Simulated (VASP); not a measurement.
A run of VASP 6.6.1 is set up as follows.

INCAR

```
PREC = Accurate
ENCUT = 500
EDIFF = 1E-6
ISMEAR = -1
SIGMA = 0.05
LREAL = F
LASPH = T
NELM = 120
ALGO = Normal
ISIF = 2
LWAVE = F
LCHARG = T
LELF = T
LVHAR = T
NBANDS = 12
GGA_COMPAT = F
```

KPOINTS

```
Automatic mesh
0
Gamma
  14 14 14
```

POSCAR

```
Ti
1.0
    0.0000000000      2.0564785073      2.0564785073
    2.0564785073      0.0000000000      2.0564785073
    2.0564785073      2.0564785073      0.0000000000
Ti
1
Direct
    0.0000000000      0.0000000000      0.0000000000
```

Potentials or basis: VASP PAW LDA potentials, release 64 (Ti_sv).

Command:

```console
$ cat potpaw_LDA.64/Ti_sv/POTCAR > POTCAR
$ mpirun -np 1 vasp_std > vasp.out
```

(1) What does it give for the pressure?

(2) Predict the band gap on the k mesh.

Results:

(1) -8.8 GPa.

(2) zero (band 6 reaches 8.81 eV, above the bottom of band 7 at 7.56 eV).

The LDA single point behind this took 13 s of wall time on one MPI rank of Intel Xeon 6975P-C. The host was shared with other jobs, which can slow a run.
